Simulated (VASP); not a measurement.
**Al9H: single point with PBE**

Al9H, a slab with vacuum:

```xyz
10
Lattice="2.8543 0.0000 0.0000 -1.4272 9.7033 0.0000 0.0000 0.0000 21.7903" Properties=species:S:1:pos:R:3 pbc="T T T"
Al    1.4272    0.6297    4.0000
Al    1.4272    3.3179    4.9960
Al    0.0000    5.7962    5.1952
Al    1.4272    8.2746    5.3944
Al    0.0003    1.2395    6.4001
Al   -0.0073    3.9228    7.5233
Al    1.4243    6.4014    7.6799
Al   -0.0084    8.8410    7.8611
Al    1.4323    1.7608    8.7903
H     2.3243    7.8253   10.4603
```

```yaml
Program: VASP 6.6.1
Task: single point
Functional: PBE
Potentials_or_basis: VASP PAW PBE potentials, release 64 (Al, H)
Cutoff: 520 eV
k_mesh: 9 × 3 × 1
Occupations: gaussian, width 0.1 eV
Spin: no spin polarisation
Dipole_correction: yes
Further_INCAR_settings: ALGO = Normal; EDIFF = 1e-07; NBANDS = 25
```

| Property | Result |
| --- | --- |
| Largest force | 0.833 eV/Å |
| Band gap on the k mesh | zero (bands 14 and 15 overlap by 0.75 eV) |

Forces in eV/Å, atoms in the order of the input:
```
Al   0.039  0.126  0.012
Al   0.008  0.144 -0.040
Al  -0.019 -0.041 -0.076
Al  -0.010 -0.156 -0.213
Al  -0.030  0.002 -0.015
Al   0.017  0.101  0.051
Al   0.051 -0.132  0.266
Al  -0.097 -0.235  0.756
Al  -0.007  0.023  0.073
H    0.047  0.167 -0.815
```

Levels at points of the mesh, in eV from the Fermi level:
```
           k point  band 10  band 11  band 12  band 13  band 14  band 15  band 16  band 17  band 18  band 19
(0.00, 0.00, 0.00)    -2.40    -2.04    -1.60    -1.39    -1.19    -0.38     1.05     2.02     2.35     2.64
```

It took 5.6 min on 1 thread of AMD EPYC 9R45 96-Core Processor (Zen 5) (shared host), peak memory 0.66 GiB.
